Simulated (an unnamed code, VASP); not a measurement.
## Li3GeN: VASP beside the unnamed code

```
Li Ge N
1.0
    -1.84630    3.19939    0.00052
     0.08069   -2.08623    5.44241
     5.42421    3.13419    0.08402
Li Ge N
6 2 2
Direct
  0.55996 0.11970 0.19467
  0.96656 0.93298 0.65131
  0.96695 0.93394 0.30986
  0.46109 0.92233 0.84580
  0.29350 0.58688 0.41232
  0.81334 0.62689 0.97120
  0.15674 0.31348 0.95587
  0.64771 0.29540 0.60986
  0.47283 0.94544 0.49583
  0.98733 0.97497 0.99529
```

Change from the starting cell: cell x2, atoms moved at random (sigma 0.05 Å) and cell strained at random (1.5 %), then relaxed without symmetry.

Alike in both runs: functional PBE; k mesh 6 × 6 × 4; occupations gaussian, width 0.2 eV; no spin polarisation.

The unnamed code relaxed the structure, and its values are those at the end. VASP's run is a single point on that final structure, the one shown.

```csv
,VASP,unnamed code
version,VASP 6.6.1,unnamed code
potentials or method,"VASP PAW PBE potentials, release 64 (Li_sv, Ge_d, N)","scalar-relativistic, plane waves, PAW"
plane-wave cutoff (eV),520,420
valence electrons in the cell,56,56
```

The unnamed code gave:

- gap on the k mesh at the Fermi level (eV): none
- rms of the force components (eV/Å): 0.003

Problem. Which values does VASP return?

Solution. gap on the k mesh at the Fermi level (eV): none; rms of the force components (eV/Å): 0.008.

A gap of «none» marks a metal or a gap that the smearing closes. With one functional, cell and mesh, what is left measures potentials, basis and numerics.

Noted on VASP's run: the cutoff is under 1.25 times that of the potentials, so the pressure is a little rough.

Time and hardware:

|  | VASP | unnamed code |
| --- | --- | --- |
| wall time | not given | 226 s |
| run on | 1 core | 1 thread |
| processor | Intel Xeon 6975P-C (Granite Rapids) | Intel Xeon 6975P-C (Granite Rapids) |
| launch command | `mpirun -np 1 vasp_std > vasp.out` | `dft run input.yaml --threads 1 --pin off --max-ram 2560MiB --backend cpu --events-out ev --progress --plain --runs-dir out` |

Each run was timed once on a host shared with other jobs, which can slow it. The unnamed code's time covers its whole relaxation, of 11 steps. The unnamed code was a development build.
